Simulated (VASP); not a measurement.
Runs of VASP 6.6.1 on InP. The structure is that of space group F-43m (No. 216), or close to it. The cells are those of the table. 

```tsv
task	cell	k mesh	smearing	gap on the mesh (eV)	pressure (GPa)
single point	a = 4.214 Å, angles 60.0°, 2 atoms	8 × 8 × 8	gaussian 0.02 eV	0.44	0.0
single point	a = 4.214 Å, angles 60.0°, 2 atoms	10 × 10 × 10	gaussian 0.01 eV	0.44	0.0
relaxation of cell and atoms	relaxed from a = 4.214 Å, angles 60.0°, 2 atoms	10 × 10 × 10	gaussian 0.02 eV	0.44	0.0
single point	a = 4.150 Å, angles 60.0°, 2 atoms	6 × 6 × 6	gaussian 0.1 eV	(a)	3.0
```

Alike in all rows: level PBE; potentials or basis VASP PAW PBE potentials, release 64 (In_d, P); no spin polarisation; cutoff (eV) 500.

Problem. Fill in the values left out.

Solution. (a) 0.69.

Caveats: semilocal functionals underestimate gaps, and a narrow one can read as zero; spin-orbit coupling is left out, which moves the levels of the heavy elements.

A k mesh can miss the band edges, and the runs leave out spin-orbit coupling on In.

Wall times with 2 atoms in the input: PBE single point (3 runs), 22 to 33 s each; PBE cell relaxation, 32 s. They ran on one MPI rank of Intel Xeon (Emerald Rapids) or Intel Xeon 8481C. Launch command: `mpirun -np 1 vasp_std > vasp.out`. This isn't a like-for-like benchmark. The hosts were shared with other jobs.
